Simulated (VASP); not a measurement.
# CmNCl (P4/nmm) in VASP: single point with PBE

Aim: the single point of CmNCl with PBE.

All numbers are computed with VASP 6.6.1; they aren't measurements. Logs are shortened: lines on timing, memory, paths and dates and some standing lists are left out, and cuts for length are marked.

## Step 1: The cell of the first run

It takes space group P4/nmm (No. 129, tetragonal). Conventional cell: a = 4.063 Å, b = 4.063 Å, c = 7.164 Å, α = 90.00°, β = 90.00°, γ = 90.00°. Cm (site symmetry 4mm) has 4 N at 2.51 Å and 5 Cl at 3.05 to 3.18 Å within 3.3 Å. N (site symmetry -4m2) has 4 Cm at 2.51 Å and 4 N at 2.87 Å and 4 Cl at 3.23 Å within 3.3 Å. Within 4.1 Å of Cl (site symmetry 4mm) lie 6 Cm at 3.05 to 3.98 Å and 4 N at 3.23 Å and 8 Cl at 3.59 to 4.06 Å.

## Step 2: Single point, PBE, collinear spin

The input, INCAR:

```
PREC = Accurate
ENCUT = 600
EDIFF = 1E-6
ISMEAR = 0
SIGMA = 0.05
LREAL = F
LASPH = T
NELM = 200
ALGO = Normal
ISIF = 2
LWAVE = F
LCHARG = F
ISPIN = 2
MAGMOM = 6 6 0 0 0 0
LORBIT = 11
LMAXMIX = 6
GGA = PE
NBANDS = 43
GGA_COMPAT = F
```

The input, KPOINTS:

```
regular mesh
0
Gamma
  6 6 4
```

The input, POSCAR:

```
CmNCl
1.0
    4.0633911670      0.0000000000      0.0000000000
    0.0000000000      4.0633911670      0.0000000000
    0.0000000000      0.0000000000      7.1638278336
Cm N Cl
2 2 2
Direct
    0.5000000000      0.0000000000      0.2058000000
    0.0000000000      0.5000000000      0.7942000000
    0.0000000000      0.0000000000      0.0000000000
    0.5000000000      0.5000000000      0.0000000000
    0.5000000000      0.0000000000      0.6497000000
    0.0000000000      0.5000000000      0.3503000000
```

Potentials or basis: VASP PAW PBE potentials, release 64 (Cm, N, Cl).

Command:

```console
> cat potpaw_PBE.64/Cm/POTCAR potpaw_PBE.64/N/POTCAR potpaw_PBE.64/Cl/POTCAR > POTCAR
> mpirun -np 1 vasp_std > vasp.out
```

OUTCAR:

```text
PREC = Accurate
   ENCUT = 600
   EDIFF = 1E-6
   ISMEAR = 0
   LREAL = F
   LASPH = T
   NELM = 200
   ISIF = 2
   ISPIN = 2
   LORBIT = 11
   GGA = PE

 ion  position               nearest neighbor table
   1  0.500  0.000  0.206-   3 2.51   4 2.51   4 2.51   3 2.51   6 3.05   6 3.05   6 3.05   6 3.05

   2  0.000  0.500  0.794-   3 2.51   4 2.51   3 2.51   4 2.51   5 3.05   5 3.05   5 3.05   5 3.05

   3  0.000  0.000  0.000-   2 2.51   2 2.51   1 2.51   1 2.51
   4  0.500  0.500  0.000-   2 2.51   2 2.51   1 2.51   1 2.51
   5  0.500  0.000  0.650-   2 3.05   2 3.05   2 3.05   2 3.05
   6  0.000  0.500  0.350-   1 3.05   1 3.05   1 3.05   1 3.05

  LATTYP: Found a simple tetragonal cell.
 ALAT       =     4.0633911670
 C/A-ratio  =     1.7630170316

  Lattice vectors:

 A1 = (   4.0633911670,   0.0000000000,   0.0000000000)
 A2 = (   0.0000000000,   4.0633911670,   0.0000000000)
 A3 = (   0.0000000000,   0.0000000000,   7.1638278336)

Analysis of symmetry for initial positions (statically):
=====================================================================
 Subroutine PRICEL returns:
 Original cell was already a primitive cell.

 Routine SETGRP: Setting up the symmetry group for a
 simple tetragonal supercell.

 Subroutine GETGRP returns: Found 16 space group operations
 (whereof  8 operations were pure point group operations)
 out of a pool of 16 trial point group operations.

The static configuration has the point symmetry D_2d.
 The point group associated with its full space group is D_4h.

Analysis of symmetry for dynamics (positions and initial velocities):
=====================================================================
 Subroutine PRICEL returns:
 Original cell was already a primitive cell.

 Routine SETGRP: Setting up the symmetry group for a
 simple tetragonal supercell.

 Subroutine GETGRP returns: Found 16 space group operations
 (whereof  8 operations were pure point group operations)
 out of a pool of 16 trial point group operations.

The dynamic configuration has the point symmetry D_2d.
 The point group associated with its full space group is D_4h.

Analysis of structural, dynamic, and magnetic symmetry:
=====================================================================
 Subroutine PRICEL returns:
 Original cell was already a primitive cell.

 Routine SETGRP: Setting up the symmetry group for a
 simple tetragonal supercell.

 Subroutine GETGRP returns: Found 16 space group operations
 (whereof  8 operations were pure point group operations)
 out of a pool of 16 trial point group operations.

The overall configuration has the point symmetry D_2d.
 The point group associated with its full space group is D_4h.

 Subroutine INISYM returns: Found 16 space group operations
 (whereof  8 operations are pure point group operations),
 and found     1 'primitive' translations

----------------------------------------------------------------------------------------

                                     Primitive cell

  volume of cell :     118.2830

  direct lattice vectors                    reciprocal lattice vectors
     4.063391167  0.000000000  0.000000000     0.246099861  0.000000000  0.000000000
     0.000000000  4.063391167  0.000000000     0.000000000  0.246099861  0.000000000
     0.000000000  0.000000000  7.163827834     0.000000000  0.000000000  0.139590178

  length of vectors
     4.063391167  4.063391167  7.163827834     0.246099861  0.246099861  0.139590178

  position of ions in fractional coordinates (direct lattice)
     0.500000000  0.000000000  0.205800000
     0.000000000  0.500000000  0.794200000
     0.000000000  0.000000000  0.000000000
     0.500000000  0.500000000  0.000000000
     0.500000000  0.000000000  0.649700000
     0.000000000  0.500000000  0.350300000

  ion indices of the primitive-cell ions
   primitive index   ion index
                 1           1
                 2           2
                 3           3
                 4           4
                 5           5
                 6           6

[... 28 lines left out ...]
  0.000000  0.000000  0.000000      1.000000
  0.166667  0.000000  0.000000      4.000000
  0.333333  0.000000  0.000000      4.000000
  0.500000  0.000000  0.000000      2.000000
  0.166667  0.166667  0.000000      4.000000
  0.333333  0.166667  0.000000      8.000000
[... 16 lines left out ...]
  0.333333  0.000000  0.500000      4.000000
  0.500000  0.000000  0.500000      2.000000
 [... further k-points ...]
   k-points           NKPTS =     30   k-points in BZ     NKDIM =     30   number of bands    NBANDS=     43
   number of dos      NEDOS =    301   number of ions     NIONS =      6
   total plane-waves  NPLWV =  61440
   dimension x,y,z NGX =    32 NGY =   32 NGZ =   60
   dimension x,y,z NGXF=    64 NGYF=   64 NGZF=  120
   ions per type =               2   2   2
   NGX,Y,Z   is equivalent  to a cutoff of  13.09, 13.09, 13.92 a.u.
   NGXF,Y,Z  is equivalent  to a cutoff of  26.18, 26.18, 27.85 a.u.
 SYSTEM =  unknown system
   PREC   = accura    normal or accurate (medium, high low for compatibility)
   ISTART =      0    job   : 0-new  1-cont  2-samecut
   ICHARG =      2    charge: 1-file 2-atom 10-const
   ISPIN  =      2    spin polarized calculation?
   LNONCOLLINEAR =      F non collinear calculations
   LSORBIT =      F    spin-orbit coupling
   LASPH  =      T    aspherical Exc in radial PAW
   ENCUT  =  600.0 eV  44.10 Ry    6.64 a.u.   8.12  8.12 14.31*2*pi/ulx,y,z
   NELM   =    200;   NELMIN=  2; NELMDL= -5     # of ELM steps
   EDIFF  = 0.1E-05   stopping-criterion for ELM
   LREAL  =      F    real-space projection
   EDIFFG = 0.1E-04   stopping-criterion for IOM
   NSW    =      0    number of steps for IOM
   IBRION =     -1    ionic relax: 0-MD 1-quasi-New 2-CG
   NFREE  =      0    steps in history (QN), initial steepest desc. (CG)
   ISIF   =      2    stress and relaxation
   ISYM   =      2    0-nonsym 1-usesym 2-fastsym
   POTIM  = 0.5000    time-step for ionic-motion
   TEBEG  =    0.0;   TEEND  =   0.0 temperature during run
   PSTRESS=    0.0 pullay stress
   NELECT =      60.0000    total number of electrons
   NUPDOWN=      -1.0000    fix difference up-down
   EMIN   =  10.00;   EMAX   =-10.00  energy-range for DOS
[... 5 lines left out ...]
     AMIX     =   0.40;   BMIX     =  1.00
     AMIX_MAG =   1.60;   BMIX_MAG =  1.00
  volume/ion in A,a.u.               =      19.71       133.04
  Fermi-wavevector in a.u.,A,eV,Ry     =   1.305623  2.467270 23.193189  1.704651
  Thomas-Fermi vector in A             =   2.436480
   LORBIT       =     11    0 simple, 1 ext, 2 COOP (PROOUT), +10 PAW based schemes
   GGA     = PE    functional components
   LHFCALC =     F    Hartree Fock is set to
   AEXX    =    0.0000 exact exchange contribution
   IVDW    =     0    specifies the selected vdW correction
   LEPSILON=     F    determine dielectric tensor
   LRPA    =     F    only Hartree local field effects (RPA)
 spin polarized calculation
 Gauss-broadening in eV      SIGMA  =   0.05
  energy-cutoff  :      600.00
  volume of cell :      118.28
 maximum number of plane-waves:      3984
   NGX = 17   NGY = 17   NGZ = 29

 number of electron      60.0000007 magnetization      12.3129898

 Free energy of the ion-electron system (eV)
  ---------------------------------------------------
  ext. energy  EPLUGINS =         0.00000000
  ---------------------------------------------------
  free energy    TOTEN  =       -62.68863557 eV

  energy without entropy =      -62.68290499  energy(sigma->0) =      -62.68577028

 E-fermi :   6.1371     XC(G=0): -10.3916

 val. band max:        6.1304930164   @ k =   0.1667   0.1667   0.5000
 cond. band min:       6.1420905307   @ k =   0.1667   0.1667   0.2500
 fundamental gap:      0.0115975143
 Fermi energy:         6.1370749499

 spin component 1

 k-point     1 :       0.0000    0.0000    0.0000
  band No.  band energies     occupation
      1     -44.7945      1.00000
      2     -44.7894      1.00000
      3     -14.8549      1.00000
      4     -14.5422      1.00000
      5     -14.5422      1.00000
      6     -14.5357      1.00000
[... 1069 lines left out ...]
     41      10.9078      0.00000
     42      10.9166      0.00000

 [... further k-points ...]

 spin component 2

 k-point     1 :       0.0000    0.0000    0.0000
  band No.  band energies     occupation
      1     -41.1393      1.00000
      2     -41.1317      1.00000
      3     -12.5142      1.00000
      4     -11.9394      1.00000
      5     -11.9394      1.00000
      6     -11.9134      1.00000
[... 1069 lines left out ...]
     41      11.9296      0.00000
     42      11.9333      0.00000

 [... further k-points ...]

 [bands above 42 left out]

------------------------ aborting loop because EDIFF is reached ----------------------------------------

  FORCE on cell =-STRESS in cart. coord.  units (eV):
  Direction    XX          YY          ZZ          XY          YZ          ZX
  --------------------------------------------------------------------------------------
  -------------------------------------------------------------------------------------
  Total       -7.1924521     -7.1924521     -6.5977170      0.0000000      0.0000000      0.0000000
  in kB      -97.4238201    -97.4238201    -89.3679639      0.0000000      0.0000000      0.0000000
  external PRESSURE =     -94.7385347 kB  Pullay stress =       0.0000000 kB

 VOLUME and BASIS-vectors are now :
 -----------------------------------------------------------------------------
  energy-cutoff  :      600.00
  volume of cell :      118.28
      direct lattice vectors                 reciprocal lattice vectors
     4.063391167  0.000000000  0.000000000     0.246099861  0.000000000  0.000000000
     0.000000000  4.063391167  0.000000000     0.000000000  0.246099861  0.000000000
     0.000000000  0.000000000  7.163827834     0.000000000  0.000000000  0.139590178

 POSITION                                       TOTAL-FORCE (eV/Angst)
 -----------------------------------------------------------------------------------
      2.03170      0.00000      1.47432        -0.000000     -0.000000     -3.065649
      0.00000      2.03170      5.68951         0.000000     -0.000000      3.065649
      0.00000      0.00000      0.00000        -0.000000      0.000000      0.000000
      2.03170      2.03170      0.00000        -0.000000     -0.000000      0.000000
      2.03170      0.00000      4.65434        -0.000000     -0.000000     -0.960243
      0.00000      2.03170      2.50949         0.000000     -0.000000      0.960243
 -----------------------------------------------------------------------------------
    total drift:                                0.000000      0.000000      0.000000

  FREE ENERGIE OF THE ION-ELECTRON SYSTEM (eV)
  ---------------------------------------------------
  free  energy   TOTEN  =       -62.6886355676 eV

  energy  without entropy=      -62.6829049870  energy(sigma->0) =      -62.68577028

 total charge

# of ion       s       p       d       f       tot
--------------------------------------------------
    1        2.139   6.221   0.623   7.035  16.018
    2        2.139   6.221   0.623   7.035  16.018
    3        1.279   2.239   0.000   0.000   3.518
    4        1.279   2.239   0.000   0.000   3.518
    5        1.598   3.546   0.000   0.000   5.144
    6        1.598   3.546   0.000   0.000   5.144
--------------------------------------------------
tot         10.030  24.012   1.247  14.071  49.358

 magnetization (x)

# of ion       s       p       d       f       tot
--------------------------------------------------
    1        0.023  -0.128   0.089   6.566   6.550
    2        0.023  -0.128   0.089   6.566   6.550
    3       -0.019  -0.456   0.000   0.000  -0.475
    4       -0.019  -0.456   0.000   0.000  -0.475
    5        0.002  -0.012   0.000   0.000  -0.010
    6        0.002  -0.012   0.000   0.000  -0.010
--------------------------------------------------
tot          0.011  -1.193   0.179  13.131  12.129
```

Wall time 16 min (1 thread of Intel Xeon 8259CL, shared host); peak memory 0.49 GiB.

Results:

```
Free energy                                           : -62.6886 eV
Pressure                                              : -9.5 GPa
Largest force                                         : 3.066 eV/Å
Net moment                                            : 12.31 μB per cell
Site moments                                          : Cm +6.55; N -0.47; Cl -0.01 μB
Valence electrons inside the program's atomic spheres : Cm 16.02; N 3.52; Cl 5.14
```

Forces in eV/Å, atoms in the order of the input:
```
Cm   0.000  0.000 -3.066
Cm   0.000  0.000  3.066
N    0.000  0.000  0.000
N    0.000  0.000  0.000
Cl   0.000  0.000 -0.960
Cl   0.000  0.000  0.960
```

Caveat: the magnetic or orbital state may not be the lowest; the cell stands under tension; spin-orbit coupling is left out, which moves the levels of the heavy elements; forces of over 1 eV/Å act on the atoms, so gaps and moduli don't describe the material at rest. With open d or f shells a metallic result of PBE can be an artefact of self-interaction; +U or a hybrid may open a gap.
